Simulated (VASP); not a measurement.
# TaSi14Ni16 (a cell with a defect) in VASP: further runs

TaSi14Ni16 (a cell with a defect) is run at these levels: LDA, PBEsol; tasks: single point.

All numbers are computed with VASP 6.6.1; they aren't measurements. Logs are shortened: lines on timing, memory, paths and dates and some standing lists are left out, and cuts for length are marked.

### 1 The cell of the first run

The cell holds a defect, 31 atoms: a = 8.324 Å, b = 8.324 Å, c = 8.324 Å, α = 103.76°, β = 131.83°, γ = 95.47°.

### 2 Single point, LDA

File INCAR:

```
SYSTEM = TaSi14Ni16
ALGO = Normal
EDIFF = 1E-6
ENCUT = 520
GGA_COMPAT = .False.
ISIF = 2
ISMEAR = 1
LASPH = .True.
LCHARG = .False.
LREAL = Auto
LWAVE = .False.
NBANDS = 134
NELM = 120
PREC = Accurate
SIGMA = 0.1
```

File KPOINTS:

```
k-points
0
Gamma
  3 2 3
  0 0 0
```

File POSCAR:

```
TaSi14Ni16
1.0
   -5.1384092200      3.3970616600      5.5985036000
    5.1384092200     -3.3970616600      5.5985036000
    5.1384092200      3.3970616600     -5.5985036000
Si Ta Ni
14 1 16
Direct
    0.1648489600      0.2045808600      0.7865667000
    0.1619246000      0.7158021400      0.2700550700
    0.6713956800      0.2030157500      0.2926727700
    0.3326129500      0.3000872800      0.2222610800
    0.8297951600      0.3050368100      0.7192723900
    0.8340384100      0.8036602900      0.1974068300
    0.3299878000      0.1166402900      0.5312824800
    0.3331216100      0.6179684600      0.0465927700
    0.8260005800      0.1145419500      0.0306013100
    0.8262522500      0.6214517700      0.5375740900
    0.1679467900      0.3839737800      0.4708591900
    0.1708056300      0.8851609700      0.9585841700
    0.6628999600      0.3654631800      0.9600487900
    0.6704912700      0.8833264600      0.4684846800
    0.3527353300      0.7486965100      0.6960996800
    0.4617362900      0.0874467200      0.8754105300
    0.4680968200      0.6048512200      0.3906213500
    0.9716841700      0.1029628800      0.3824230500
    0.9733009000      0.6049234700      0.8823271300
    0.0337262100      0.4077188200      0.1308800600
    0.0286202400      0.8993156200      0.6106404300
    0.5245421700      0.4081256600      0.6262194500
    0.5363549000      0.9014335200      0.1253603100
    0.0343244600      0.4193861500      0.6344675600
    0.0292428300      0.9222092500      0.1218411000
    0.5280484000      0.4007022100      0.1376344000
    0.5329401400      0.9247344800      0.6269724300
    0.4739114600      0.0952291400      0.3725744300
    0.5005687100      0.5745481700      0.9206090600
    0.9685880900      0.0945830500      0.8699805700
    0.9388485300      0.5908335000      0.3445003100
```

Potentials or basis: VASP PAW LDA potentials, release 64 (Si, Ta_pv, Ni).

Command:

```
cat potpaw_LDA.64/Si/POTCAR potpaw_LDA.64/Ta_pv/POTCAR potpaw_LDA.64/Ni/POTCAR > POTCAR
mpirun -np 1 vasp_std > vasp.out
```

OUTCAR:

```text
SYSTEM = TaSi14Ni16
   EDIFF = 1E-6
   ENCUT = 520
   ISIF = 2
   ISMEAR = 1
   LASPH = .True.
   LREAL = Auto
   NELM = 120
   PREC = Accurate

 ion  position               nearest neighbor table
   1  0.165  0.205  0.787-  26 2.31  21 2.31  30 2.35  24 2.36  18 2.41  16 2.44   5 2.72   4 2.72

   2  0.162  0.716  0.270-  25 2.29  19 2.30  20 2.34  27 2.38  17 2.42  31 2.53   6 2.60  15 2.67
                             8 3.03   7 3.07
   3  0.671  0.203  0.293-  26 2.26  23 2.28  28 2.33  24 2.35  18 2.39  16 2.46   5 2.68   4 2.72
[... 43 lines left out ...]
  25  0.029  0.922  0.122-   2 2.29  12 2.31   6 2.32   9 2.32   7 2.39  30 2.62  18 2.68  19 2.68
                            28 2.72
  26  0.528  0.401  0.138-   3 2.26   1 2.31   4 2.32  13 2.37  10 2.41   8 2.46  29 2.48  31 2.64
                            16 2.70  17 2.73
  27  0.533  0.925  0.627-  14 2.25   7 2.32   9 2.35   2 2.38  15 2.42  28 2.63  16 2.63  17 2.66
                            30 2.67
  28  0.474  0.095  0.373-   7 2.29   4 2.30   5 2.32   3 2.33  14 2.43  12 2.45  27 2.63  23 2.67
                            25 2.72  22 2.72
  29  0.501  0.575  0.921-   6 2.24   8 2.24  13 2.26  15 2.38  26 2.48  11 2.59  22 2.66  23 2.71
                            24 2.77  31 2.88
  30  0.969  0.095  0.870-   9 2.30   5 2.34   4 2.34   1 2.35  14 2.39  12 2.44  25 2.62  27 2.67
                            20 2.70  21 2.73
  31  0.939  0.591  0.345-   6 2.30  10 2.32  13 2.36  15 2.45   2 2.53  11 2.55  21 2.60  20 2.63
                            26 2.64  24 2.79  29 2.88

  LATTYP: Found a body centered orthorhombic cell.
 ALAT       =     6.7941233200
 B/A-ratio  =     1.5126040485
 C/A-ratio  =     1.6480429737

  Lattice vectors:

 A1 = (   5.1384092200,   3.3970616600,   5.5985036000)
 A2 = (  -5.1384092200,  -3.3970616600,   5.5985036000)
 A3 = (   5.1384092200,  -3.3970616600,  -5.5985036000)

Analysis of symmetry for initial positions (statically):
=====================================================================
 Subroutine PRICEL returns:
 Original cell was already a primitive cell.

 Routine SETGRP: Setting up the symmetry group for a
 body centered orthorhombic supercell.

 Subroutine GETGRP returns: Found  1 space group operations
 (whereof  1 operations were pure point group operations)
 out of a pool of  8 trial point group operations.

The static configuration has the point symmetry C_1 .

Analysis of symmetry for dynamics (positions and initial velocities):
=====================================================================
 Subroutine PRICEL returns:
 Original cell was already a primitive cell.

 Routine SETGRP: Setting up the symmetry group for a
 body centered orthorhombic supercell.

 Subroutine GETGRP returns: Found  1 space group operations
 (whereof  1 operations were pure point group operations)
 out of a pool of  8 trial point group operations.

The dynamic configuration has the point symmetry C_1 .

 Subroutine INISYM returns: Found  1 space group operations
 (whereof  1 operations are pure point group operations),
 and found     1 'primitive' translations

----------------------------------------------------------------------------------------

                                     Primitive cell

  volume of cell :     390.8986

  direct lattice vectors                    reciprocal lattice vectors
    -5.138409220  3.397061660  5.598503600     0.000000000  0.147186024  0.089309579
     5.138409220 -3.397061660  5.598503600     0.097306380  0.000000000  0.089309579
     5.138409220  3.397061660 -5.598503600     0.097306380  0.147186024  0.000000000

  length of vectors
     8.323852461  8.323852461  8.323852461     0.172162501  0.132078509  0.176443354

  position of ions in fractional coordinates (direct lattice)
     0.164848960  0.204580860  0.786566700
     0.161924600  0.715802140  0.270055070
     0.671395680  0.203015750  0.292672770
     0.332612950  0.300087280  0.222261080
     0.829795160  0.305036810  0.719272390
     0.834038410  0.803660290  0.197406830
[... 23 lines left out ...]
     0.968588090  0.094583050  0.869980570
     0.938848530  0.590833500  0.344500310

  ion indices of the primitive-cell ions
   primitive index   ion index
                 1           1
                 2           2
                 3           3
                 4           4
                 5           5
                 6           6
[... 23 lines left out ...]
                30          30
                31          31

----------------------------------------------------------------------------------------

 KPOINTS: k-points

[... 21 lines left out ...]
|           W    W  A    A  R    R  N N  N  II  N N  N  G       !!!           |
|           W WW W  AAAAAA  RRRRR   N  N N  II  N  N N  G  GGG   !            |
|           WW  WW  A    A  R   R   N   NN  II  N   NN  G    G                |
|           W    W  A    A  R    R  N    N  II  N    N   GGGG   !!!           |
|                                                                             |
|     Your reciprocal lattice and k-lattice belong to different lattice       |
|     classes:                                                                |
|                                                                             |
|        The reciprocal lattice is face-centered orthorhombic,                |
|        whereas your k-lattice is triclinic.                                 |
|                                                                             |
|     Results are often still useful ...                                      |
|                                                                             |
 -----------------------------------------------------------------------------

 WARNING: IBZKPT: internal override: KBLOWUP is changed to .FALSE.
      ... skipping the blow-up phase ...

 Subroutine IBZKPT returns following result:
 ===========================================

 Found     10 irreducible k-points:

 Following reciprocal coordinates:
            Coordinates               Weight
  0.000000  0.000000  0.000000      1.000000
  0.333333  0.000000  0.000000      2.000000
  0.000000  0.500000  0.000000      1.000000
  0.333333  0.500000 -0.000000      2.000000
  0.000000 -0.000000  0.333333      2.000000
  0.333333  0.000000  0.333333      2.000000
 -0.333333 -0.000000  0.333333      2.000000
  0.000000  0.500000  0.333333      2.000000
  0.333333  0.500000  0.333333      2.000000
 -0.333333  0.500000  0.333333      2.000000
   k-points           NKPTS =     10   k-points in BZ     NKDIM =     10   number of bands    NBANDS=    134
   number of dos      NEDOS =    301   number of ions     NIONS =     31
   total plane-waves  NPLWV = 262144
   dimension x,y,z NGX =    64 NGY =   64 NGZ =   64
   dimension x,y,z NGXF=   128 NGYF=  128 NGZF=  128
   ions per type =              14   1  16
   NGX,Y,Z   is equivalent  to a cutoff of  12.78, 12.78, 12.78 a.u.
   NGXF,Y,Z  is equivalent  to a cutoff of  25.56, 25.56, 25.56 a.u.
 SYSTEM =  TaSi14Ni16
   PREC   = accura    normal or accurate (medium, high low for compatibility)
   ISTART =      0    job   : 0-new  1-cont  2-samecut
   ICHARG =      2    charge: 1-file 2-atom 10-const
   ISPIN  =      1    spin polarized calculation?
   LNONCOLLINEAR =      F non collinear calculations
   LSORBIT =      F    spin-orbit coupling
   LASPH  =      T    aspherical Exc in radial PAW
   ENCUT  =  520.0 eV  38.22 Ry    6.18 a.u.  15.48 15.48 15.48*2*pi/ulx,y,z
   NELM   =    120;   NELMIN=  2; NELMDL= -5     # of ELM steps
   EDIFF  = 0.1E-05   stopping-criterion for ELM
   LREAL  =      T    real-space projection
   EDIFFG = 0.1E-04   stopping-criterion for IOM
   NSW    =      0    number of steps for IOM
   IBRION =     -1    ionic relax: 0-MD 1-quasi-New 2-CG
   NFREE  =      0    steps in history (QN), initial steepest desc. (CG)
   ISIF   =      2    stress and relaxation
   ISYM   =      2    0-nonsym 1-usesym 2-fastsym
   POTIM  = 0.5000    time-step for ionic-motion
   TEBEG  =    0.0;   TEEND  =   0.0 temperature during run
   PSTRESS=    0.0 pullay stress
   NELECT =     227.0000    total number of electrons
   NUPDOWN=      -1.0000    fix difference up-down
   EMIN   =  10.00;   EMAX   =-10.00  energy-range for DOS
   EFERMI =   0.00;   METHOD = LEGACY
   ISMEAR =     1;   SIGMA  =   0.10  broadening in eV -4-tet -1-fermi 0-gaus
   EFERMI_NEDOS =   21; number of points for ismear=-14 and -15
   IALGO  =     38    algorithm
   IMIX   =      4    mixing-type and parameters
     AMIX     =   0.40;   BMIX     =  1.00
     AMIX_MAG =   1.60;   BMIX_MAG =  1.00
  volume/ion in A,a.u.               =      12.61        85.09
  Fermi-wavevector in a.u.,A,eV,Ry     =   1.365826  2.581037 25.381411  1.865481
  Thomas-Fermi vector in A             =   2.492020
   LORBIT       =      0    0 simple, 1 ext, 2 COOP (PROOUT), +10 PAW based schemes
   GGA     = CA    functional components
   LHFCALC =     F    Hartree Fock is set to
   AEXX    =    0.0000 exact exchange contribution
   IVDW    =     0    specifies the selected vdW correction
   LEPSILON=     F    determine dielectric tensor
   LRPA    =     F    only Hartree local field effects (RPA)
 non-spin polarized calculation
 Methfessel and Paxton  Order N= 1 SIGMA  =   0.10
  energy-cutoff  :      520.00
  volume of cell :      390.90
 maximum number of plane-waves:     10544
 NGX is ok and might be reduce to    64
   NGX = 31   NGY = 31   NGZ = 31

 number of electron     227.0000007 magnetization

 Free energy of the ion-electron system (eV)
  ---------------------------------------------------
  ext. energy  EPLUGINS =         0.00000000
  ---------------------------------------------------
  free energy    TOTEN  =      -216.65831657 eV

  energy without entropy =     -216.65544627  energy(sigma->0) =     -216.65735981

 E-fermi :   9.4731     XC(G=0): -12.3071

 val. band max:        9.4533235484   @ k =   0.3333   0.0000   0.3333
 cond. band min:       9.4863462618   @ k =   0.3333   0.0000   0.0000
 fundamental gap:      0.0330227134
 Fermi energy:         9.4730957650

 k-point     1 :       0.0000    0.0000    0.0000
  band No.  band energies     occupation
      1     -25.4914      2.00000
      2     -25.4852      2.00000
      3     -25.4384      2.00000
      4      -3.0354      2.00000
      5      -1.3916      2.00000
      6      -0.8714      2.00000
[... 1269 lines left out ...]
    124      11.3579     -0.00000
    125      11.4841      0.00000
 [bands above 125 left out]

------------------------ aborting loop because EDIFF is reached ----------------------------------------

  FORCE on cell =-STRESS in cart. coord.  units (eV):
  Direction    XX          YY          ZZ          XY          YZ          ZX
  --------------------------------------------------------------------------------------
  -------------------------------------------------------------------------------------
  Total      -27.6471609    -28.0409684    -22.0920922     -0.3718867     -3.6668238      0.9251304
  in kB     -113.3175173   -114.9316174    -90.5489373     -1.5242536    -15.0292237      3.7918351
  external PRESSURE =    -106.2660240 kB  Pullay stress =       0.0000000 kB

 VOLUME and BASIS-vectors are now :
 -----------------------------------------------------------------------------
  energy-cutoff  :      520.00
  volume of cell :      390.90
      direct lattice vectors                 reciprocal lattice vectors
    -5.138409220  3.397061660  5.598503600     0.000000000  0.147186024  0.089309579
     5.138409220 -3.397061660  5.598503600     0.097306380  0.000000000  0.089309579
     5.138409220  3.397061660 -5.598503600     0.097306380  0.147186024  0.000000000

 POSITION                                       TOTAL-FORCE (eV/Angst)
 -----------------------------------------------------------------------------------
      4.24586      2.53704     -2.33534        -0.144182      0.007390     -0.013305
      4.23370     -0.96416      3.40205        -0.124070      0.020583     -0.012712
     -0.90286      2.58534      3.25687        -0.128374     -0.019790     -0.022188
      0.97494      0.86553      2.29785         0.131867      0.012217      0.020346
      0.99949      4.22605      2.32651         0.147266     -0.000233      0.001641
      0.85826      0.77380      8.06348         0.126509      0.001530     -0.071463
[... 23 lines left out ...]
     -0.02068      5.92443      1.08158         0.052030     -0.002028      0.038942
     -0.01806      2.35252      6.63524         0.076821      0.073826      0.095968
 -----------------------------------------------------------------------------------
    total drift:                               -0.000483     -0.002600     -0.001204

  FREE ENERGIE OF THE ION-ELECTRON SYSTEM (eV)
  ---------------------------------------------------
  free  energy   TOTEN  =      -216.6583165719 eV

  energy  without entropy=     -216.6554462720  energy(sigma->0) =     -216.65735981
```

It took 26 min on 1 thread of Intel Xeon Platinum 8375C at 2.90GHz (Ice Lake), shared host; peak memory 0.63 GiB.

Results:

```yaml
Free_energy: -216.6583 eV
Pressure: -10.6 GPa
Largest_force: 0.247 eV/Å
Band_gap_on_the_k_mesh: zero (an odd number of electrons rules out a gap without spin polarisation)
```

Forces in eV/Å, atoms in the order of the input:
```
Si  -0.144  0.007 -0.013
Si  -0.124  0.021 -0.013
Si  -0.128 -0.020 -0.022
Si   0.132  0.012  0.020
Si   0.147  0.000  0.002
Si   0.127  0.002 -0.071
Si  -0.179  0.010  0.008
Si  -0.162 -0.005  0.005
Si  -0.198 -0.003 -0.007
Si  -0.148  0.006 -0.022
Si   0.139  0.013  0.021
Si   0.131 -0.002  0.000
Si   0.241 -0.020  0.051
Si   0.182 -0.001 -0.005
Ta   0.118 -0.081 -0.002
Ni  -0.098  0.022  0.064
Ni  -0.136 -0.125  0.092
Ni  -0.060 -0.005  0.060
Ni  -0.149  0.149  0.119
Ni   0.045  0.000 -0.079
Ni   0.043  0.015 -0.064
Ni  -0.094 -0.035 -0.215
Ni   0.020 -0.035 -0.025
Ni  -0.042  0.002 -0.072
Ni   0.055  0.138  0.021
Ni  -0.050 -0.022 -0.009
Ni   0.047 -0.096 -0.086
Ni   0.054  0.015  0.072
Ni   0.103 -0.036  0.034
Ni   0.052 -0.002  0.039
Ni   0.077  0.074  0.096
```

Stress tensor (GPa, compression positive):
```
-11.33  -0.15   0.38
 -0.15 -11.49  -1.50
  0.38  -1.50  -9.05
```

Caveat: the k points lie up to 0.41 Å⁻¹ apart, too coarse for converged energies and pressures of a metal; spin-orbit coupling is left out, which moves the levels of the heavy elements; an odd number of electrons without spin polarisation forces a metal; a magnetic or distorted state may lie lower. Spin polarisation is off, so any magnetic state and its effect on volume and gap are missing.

### 3 Single point, PBEsol

File INCAR:

```
SYSTEM = TaSi14Ni16
PREC     = Accurate       ! precision mode
ENCUT    = 520            ! plane-wave cutoff, eV
EDIFF    = 1E-6           ! SCF threshold, eV
ISMEAR   = 1              ! smearing method
SIGMA    = 0.1            ! smearing width, eV
LREAL    = Auto         
LASPH    = .True.         ! aspherical terms in the spheres
NELM     = 120            ! most SCF steps
ALGO     = Normal         ! electronic algorithm
ISIF     = 2              ! what is computed and relaxed
LWAVE    = .False.        ! write WAVECAR
LCHARG   = .False.        ! write CHGCAR
GGA      = PS             ! functional
NBANDS   = 134            ! bands
GGA_COMPAT= .False.
```

File KPOINTS:

```
Automatic mesh
0
Gamma
  3 2 3
  0 0 0
```

POSCAR is that of step 2.

Potentials or basis: VASP PAW PBE potentials, release 64 (Si, Ta_pv, Ni).

Command:

```
cat potpaw_PBE.64/Si/POTCAR potpaw_PBE.64/Ta_pv/POTCAR potpaw_PBE.64/Ni/POTCAR > POTCAR
mpirun -np 1 vasp_std > vasp.out
```

Wall time 77 min (1 thread of Intel Xeon 8259CL, shared host); peak memory 0.78 GiB.

It converged, with:

| Quantity | Value |
| --- | --- |
| Free energy | -206.2134 eV |
| Pressure | -6.1 GPa |
| Largest force | 0.113 eV/Å |
| Band gap on the k mesh | zero (an odd number of electrons rules out a gap without spin polarisation) |

Forces in eV/Å, atoms in the order of the input:
```
Si  -0.064  0.001  0.016
Si  -0.047  0.026  0.016
Si  -0.060 -0.007  0.006
Si   0.054  0.004 -0.010
Si   0.063  0.004 -0.015
Si   0.062 -0.004 -0.040
Si  -0.081 -0.003 -0.013
Si  -0.073 -0.003 -0.017
Si  -0.078  0.006 -0.012
Si  -0.082  0.003 -0.018
Si   0.064  0.002  0.012
Si   0.059  0.008  0.024
Si   0.110 -0.006  0.023
Si   0.084 -0.008  0.024
Ta   0.076 -0.033 -0.013
Ni  -0.049  0.008 -0.011
Ni  -0.037 -0.053  0.018
Ni  -0.014 -0.004  0.006
Ni  -0.050  0.058  0.038
Ni   0.011  0.000 -0.012
Ni  -0.012  0.008 -0.003
Ni  -0.045 -0.011 -0.070
Ni  -0.022 -0.018  0.010
Ni   0.006  0.000 -0.018
Ni   0.033  0.050  0.036
Ni  -0.011 -0.018  0.041
Ni   0.035 -0.032 -0.040
Ni   0.005  0.011 -0.003
Ni   0.034 -0.033 -0.005
Ni   0.010 -0.001 -0.003
Ni   0.018  0.046  0.033
```

Stress tensor (GPa, compression positive):
```
-6.82 -0.19  0.31
-0.19 -7.13 -1.59
 0.31 -1.59 -4.47
```

Levels at points of the mesh, in eV from the Fermi level:
| k point | band 110 | band 111 | band 112 | band 113 | band 114 | band 115 | band 116 | band 117 |
| --- | --- | --- | --- | --- | --- | --- | --- | --- |
| (0.00, 0.00, 0.00) | -0.64 | -0.60 | -0.35 | -0.32 | 0.21 | 0.30 | 0.48 | 0.61 |
| (0.00, 0.50, 0.00) | -1.01 | -0.70 | -0.40 | -0.03 | 0.21 | 0.32 | 0.46 | 0.66 |

Caveat: the k points lie up to 0.41 Å⁻¹ apart, too coarse for converged energies and pressures of a metal; the PAW data sets were made with another functional, which shifts forces and pressure a little; spin-orbit coupling is left out, which moves the levels of the heavy elements; an odd number of electrons without spin polarisation forces a metal; a magnetic or distorted state may lie lower.

The gap in the log of VASP goes by the Fermi energy; the results here count the filled bands.